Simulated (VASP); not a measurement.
# SnO2 in VASP: a series of runs, part 2 of 2

VASP 6.6.1. Earlier steps stand in the parts before.

## (4) Single point, PBE+D3(BJ)

This run uses another cell than the first one.

INCAR reads:

```
SYSTEM = SnO2
PREC = Accurate
ENCUT = 520
EDIFF = 1E-6
ISMEAR = 0
SIGMA = 0.1
LREAL = .FALSE.
LASPH = .TRUE.
NELM = 120
ALGO = Normal
ISIF = 2
LWAVE = .FALSE.
LCHARG = .FALSE.
LDIPOL = .TRUE.
IDIPOL = 3
DIPOL = 0.5 0.5 0.500
GGA = PE
IVDW = 12
NBANDS = 20
GGA_COMPAT = .FALSE.
NELMDL = -8
```

KPOINTS reads:

```
Automatic mesh
0
G
  9 9 1
  0 0 0
```

POSCAR reads:

```
SnO2
1.0
    2.6419618400      0.0000000000      0.0000000000
   -1.3209809200      2.2880060693      0.0000000000
    0.0000000000      0.0000000000     32.0000000000
Sn O
1 2
Direct
    0.0000000000      0.0000000000      0.5000000000
    0.3333333333      0.6666666667      0.5387551774
    0.3333333333      0.6666666667      0.4612448226
```

Potentials or basis: VASP PAW PBE potentials, release 64 (Sn_d, O).

The run is started by

```
> cat potpaw_PBE.64/Sn_d/POTCAR potpaw_PBE.64/O/POTCAR > POTCAR
> mpirun -np 1 vasp_std > vasp.out
```

OUTCAR:

```text
SYSTEM = SnO2
   PREC = Accurate
   ENCUT = 520
   EDIFF = 1E-6
   ISMEAR = 0
   LREAL = .FALSE.
   LASPH = .TRUE.
   NELM = 120
   ISIF = 2
   GGA = PE
   IVDW = 12
   NELMDL = -8
 IVDW          = 12

 ion  position               nearest neighbor table
   1  0.000  0.000  0.500-   2 1.97   3 1.97   2 1.97   3 1.97   2 1.97   3 1.97
   2  0.333  0.667  0.539-   1 1.97   1 1.97   1 1.97
   3  0.333  0.667  0.461-   1 1.97   1 1.97   1 1.97

  LATTYP: Found a hexagonal cell.
 ALAT       =     2.6419618400
 C/A-ratio  =    12.1122112801

  Lattice vectors:

 A1 = (   2.6419618400,   0.0000000000,   0.0000000000)
 A2 = (  -1.3209809200,   2.2880060693,   0.0000000000)
 A3 = (   0.0000000000,   0.0000000000,  32.0000000000)

Analysis of symmetry for initial positions (statically):
=====================================================================
 Subroutine PRICEL returns:
 Original cell was already a primitive cell.

 Routine SETGRP: Setting up the symmetry group for a
 hexagonal supercell.

 Subroutine GETGRP returns: Found 12 space group operations
 (whereof 12 operations were pure point group operations)
 out of a pool of 24 trial point group operations.

The static configuration has the point symmetry D_3h.

Analysis of symmetry for dynamics (positions and initial velocities):
=====================================================================
 Subroutine PRICEL returns:
 Original cell was already a primitive cell.

 Routine SETGRP: Setting up the symmetry group for a
 hexagonal supercell.

 Subroutine GETGRP returns: Found 12 space group operations
 (whereof 12 operations were pure point group operations)
 out of a pool of 24 trial point group operations.

The dynamic configuration has the point symmetry D_3h.

 Subroutine INISYM returns: Found 12 space group operations
 (whereof 12 operations are pure point group operations),
 and found     1 'primitive' translations

----------------------------------------------------------------------------------------

                                     Primitive cell

  volume of cell :     193.4344

  direct lattice vectors                    reciprocal lattice vectors
     2.641961840  0.000000000  0.000000000     0.378506603  0.218530889  0.000000000
    -1.320980920  2.288006069  0.000000000     0.000000000  0.437061778  0.000000000
     0.000000000  0.000000000 32.000000000     0.000000000  0.000000000  0.031250000

  length of vectors
     2.641961840  2.641961840 32.000000000     0.437061778  0.437061778  0.031250000

  position of ions in fractional coordinates (direct lattice)
     0.000000000  0.000000000  0.500000000
     0.333333333  0.666666667  0.538755177
     0.333333333  0.666666667  0.461244823

  ion indices of the primitive-cell ions
   primitive index   ion index
                 1           1
                 2           2
                 3           3

----------------------------------------------------------------------------------------

 KPOINTS: Automatic mesh

Automatic generation of k-mesh.
[... 26 lines left out ...]
  0.333333  0.000000  0.000000      6.000000
  0.444444  0.000000  0.000000      6.000000
  0.111111  0.111111  0.000000      6.000000
  0.222222  0.111111  0.000000     12.000000
  0.333333  0.111111  0.000000     12.000000
  0.444444  0.111111  0.000000      6.000000
  0.222222  0.222222  0.000000      6.000000
  0.333333  0.222222  0.000000     12.000000
  0.333333  0.333333  0.000000      2.000000
   k-points           NKPTS =     12   k-points in BZ     NKDIM =     12   number of bands    NBANDS=     20
   number of dos      NEDOS =    301   number of ions     NIONS =      3
   total plane-waves  NPLWV =  96000
   dimension x,y,z NGX =    20 NGY =   20 NGZ =  240
   dimension x,y,z NGXF=    40 NGYF=   40 NGZF=  480
   ions per type =               1   2
   NGX,Y,Z   is equivalent  to a cutoff of  12.59, 12.59, 12.47 a.u.
   NGXF,Y,Z  is equivalent  to a cutoff of  25.17, 25.17, 24.94 a.u.
 SYSTEM =  SnO2
   PREC   = accura    normal or accurate (medium, high low for compatibility)
   ISTART =      0    job   : 0-new  1-cont  2-samecut
   ICHARG =      2    charge: 1-file 2-atom 10-const
   ISPIN  =      1    spin polarized calculation?
   LNONCOLLINEAR =      F non collinear calculations
   LSORBIT =      F    spin-orbit coupling
   LASPH  =      T    aspherical Exc in radial PAW
   ENCUT  =  520.0 eV  38.22 Ry    6.18 a.u.   4.91  4.91 59.50*2*pi/ulx,y,z
   NELM   =    120;   NELMIN=  2; NELMDL= -8     # of ELM steps
   EDIFF  = 0.1E-05   stopping-criterion for ELM
   LREAL  =      F    real-space projection
   EDIFFG = 0.1E-04   stopping-criterion for IOM
   NSW    =      0    number of steps for IOM
   IBRION =     -1    ionic relax: 0-MD 1-quasi-New 2-CG
   NFREE  =      0    steps in history (QN), initial steepest desc. (CG)
   ISIF   =      2    stress and relaxation
   ISYM   =      2    0-nonsym 1-usesym 2-fastsym
   POTIM  = 0.5000    time-step for ionic-motion
   TEBEG  =    0.0;   TEEND  =   0.0 temperature during run
   PSTRESS=    0.0 pullay stress
   NELECT =      26.0000    total number of electrons
   NUPDOWN=      -1.0000    fix difference up-down
   EMIN   =  10.00;   EMAX   =-10.00  energy-range for DOS
   EFERMI =   0.00;   METHOD = LEGACY
   ISMEAR =     0;   SIGMA  =   0.10  broadening in eV -4-tet -1-fermi 0-gaus
   EFERMI_NEDOS =   21; number of points for ismear=-14 and -15
   IALGO  =     38    algorithm
   IMIX   =      4    mixing-type and parameters
     AMIX     =   0.40;   BMIX     =  1.00
     AMIX_MAG =   1.60;   BMIX_MAG =  1.00
  volume/ion in A,a.u.               =      64.48       435.12
  Fermi-wavevector in a.u.,A,eV,Ry     =   0.838600  1.584724  9.568290  0.703250
  Thomas-Fermi vector in A             =   1.952681
   LORBIT       =      0    0 simple, 1 ext, 2 COOP (PROOUT), +10 PAW based schemes
   GGA     = PE    functional components
   LHFCALC =     F    Hartree Fock is set to
   AEXX    =    0.0000 exact exchange contribution
   IVDW    =    12    specifies the selected vdW correction
   LEPSILON=     F    determine dielectric tensor
   LRPA    =     F    only Hartree local field effects (RPA)
 non-spin polarized calculation
 Gauss-broadening in eV      SIGMA  =   0.10
  energy-cutoff  :      520.00
  volume of cell :      193.43
 maximum number of plane-waves:      5283
 NGX is ok and might be reduce to    20
   NGX =  9   NGY =  9   NGZ =119

 dipolmoment           0.000000      0.000000      0.000000 electrons x Angstroem

 number of electron      26.0000014 magnetization

 dipolmoment           0.000000      0.000000     -0.000000 electrons x Angstroem

 Free energy of the ion-electron system (eV)
  ---------------------------------------------------
  ext. energy  EPLUGINS =         0.00000000
  ---------------------------------------------------
  free energy    TOTEN  =       -13.04134087 eV

  energy without entropy =      -13.04134087  energy(sigma->0) =      -13.04134087

 E-fermi :  -6.1747     XC(G=0):  -2.1786

 val. band max:       -6.6197035574   @ k =   0.0000   0.0000   0.0000
 cond. band min:      -4.2862597682   @ k =   0.0000   0.0000   0.0000
 fundamental gap:      2.3334437892
 Fermi energy:        -6.1747393832

 k-point     1 :       0.0000    0.0000    0.0000
  band No.  band energies     occupation
      1     -28.1275      2.00000
      2     -27.4184      2.00000
      3     -27.4184      2.00000
      4     -26.6731      2.00000
      5     -26.3425      2.00000
      6     -26.3425      2.00000
[... 265 lines left out ...]
     19       9.8720      0.00000
     20      10.3284      0.00000

------------------------ aborting loop because EDIFF is reached ----------------------------------------

 vacuum level on the upper side and lower side of the slab       (xc-potential included)        -0.009        -0.009

 Edisp (eV)   -0.52292

 E8    (eV) :    -0.2227

  FORCE on cell =-STRESS in cart. coord.  units (eV):
  Direction    XX          YY          ZZ          XY          YZ          ZX
  --------------------------------------------------------------------------------------
  -------------------------------------------------------------------------------------
  Total      25.17430    25.17430     7.36579     0.00000     0.00000     0.00000
  in kB     208.51358   208.51358    61.00930     0.00000     0.00000     0.00000
  external pressure =      159.35 kB  Pullay stress =        0.00 kB

 VOLUME and BASIS-vectors are now :
 -----------------------------------------------------------------------------
  energy-cutoff  :      520.00
  volume of cell :      193.43
      direct lattice vectors                 reciprocal lattice vectors
     2.641961840  0.000000000  0.000000000     0.378506603  0.218530889  0.000000000
    -1.320980920  2.288006069  0.000000000     0.000000000  0.437061778  0.000000000
     0.000000000  0.000000000 32.000000000     0.000000000  0.000000000  0.031250000

 POSITION                                       TOTAL-FORCE (eV/Angst)
 -----------------------------------------------------------------------------------
      0.00000      0.00000     16.00000         0.000000      0.000000      0.000000
     -0.00000      1.52534     17.24017        -0.000000     -0.000000      2.996234
     -0.00000      1.52534     14.75983        -0.000000      0.000000     -2.996234
 -----------------------------------------------------------------------------------
    total drift:                               -0.000001      0.000001     -0.000000

  FREE ENERGIE OF THE ION-ELECTRON SYSTEM (eV)
  ---------------------------------------------------
  free  energy   TOTEN  =       -13.5642615664 eV

  energy  without entropy=      -13.5642615664  energy(sigma->0) =      -13.56426157

 vacuum level on the upper side and lower side of the slab         2.586         2.586
```

stdout:

```text
POSCAR found type information on POSCAR SnO
 POSCAR found :  2 types and       3 ions
 scaLAPACK will be used
 LDA part: xc-table for (Slater+PW92), standard interpolation
 POSCAR, INCAR and KPOINTS ok, starting setup
 FFT: planning ... GRIDC
 FFT: planning ... GRID_SOFT
 FFT: planning ... GRID
 WAVECAR not read
 entering main loop
```

It took 84 s on 1 thread of Intel Xeon (Emerald Rapids), shared host; peak memory 0.3 GiB.

Results:

* Free energy: -13.5643 eV
* Largest force: 2.996 eV/Å
* Band gap on the k mesh: 2.33 eV
* Dispersion energy per atom: -0.174 eV

Forces in eV/Å, atoms in the order of the input:
```
Sn   0.000  0.000  0.000
O    0.000  0.000  2.996
O    0.000  0.000 -2.996
```

Caveat: spin-orbit coupling is left out, which moves the levels of the heavy elements.

## (5) Overview

| cell | k mesh | smearing | gap on the mesh (eV) | largest force (eV/Å) |
| --- | --- | --- | --- | --- |
| a = 3.090, b = 3.090, c = 22.421 Å, angles 90.0, 90.0, 120.0°, 3 atoms, atomic positions A | 9 × 9 × 1 | gaussian 0.05 eV | 0.66 | 0.07 |
| a = 3.090, b = 3.090, c = 32.000 Å, angles 90.0, 90.0, 120.0°, 3 atoms, atomic positions A | 12 × 12 × 1 | gaussian 0.02 eV | 0.66 | 0.07 |
| a = 2.642, b = 2.642, c = 32.000 Å, angles 90.0, 90.0, 120.0°, 3 atoms, atomic positions B | 9 × 9 × 1 | gaussian 0.1 eV | 2.33 | 3.00 |

Alike in all rows: task single point; level PBE+D3(BJ); potentials or basis VASP PAW PBE potentials, release 64 (Sn_d, O); no spin polarisation; cutoff (eV) 520.

Caveats: spin-orbit coupling is left out, which moves the levels of the heavy elements; semilocal functionals underestimate gaps, and a narrow one can read as zero (at least some runs).

Absolute energies hang on the potentials; compare differences alone.
